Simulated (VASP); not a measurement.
A run of VASP 6.6.1:

Contents of INCAR:

```
SYSTEM = SiC
PREC = Accurate
ENCUT = 600
EDIFF = 1E-6
ISMEAR = 0
SIGMA = 0.05
LREAL = .False.
LASPH = .True.
NELM = 120
ALGO = Normal
ISIF = 2
LWAVE = .False.
LCHARG = .False.
GGA = PE
IVDW = 12
NBANDS = 16
GGA_COMPAT = .False.
```

KPOINTS

```
Automatic mesh
0
Gamma
  8 8 6
  0 0 0
```

The input POSCAR:

```
SiC
1.0
    3.0290951674      0.0000000000      0.0000000000
   -1.5145475837      2.6232733654      0.0000000000
    0.0000000000      0.0000000000      4.9685160089
Si C
2 2
Direct
    0.3333333333      0.6666666667      0.0045678245
    0.6666666667      0.3333333333      0.5045678245
    0.3333333333      0.6666666667      0.3804321755
    0.6666666667      0.3333333333      0.8804321755
```

Potentials or basis: VASP PAW PBE potentials, release 64 (Si, C).

Run with:

```sh
$ cat potpaw_PBE.64/Si/POTCAR potpaw_PBE.64/C/POTCAR > POTCAR
$ mpirun -np 1 vasp_std > vasp.out
```

Hardware: 1 thread of Intel(R) Xeon(R) Platinum 8259CL CPU @ 2.50GHz (Skylake/Cascade Lake) (shared host).

Question: Estimate the wall time of this run.

Answer: Wall time 18 s on 1 thread of Intel(R) Xeon(R) Platinum 8259CL CPU @ 2.50GHz (Skylake/Cascade Lake), with other jobs on the host, peak memory 0.18 GiB. Counts: scf iterations 13, k points 40.
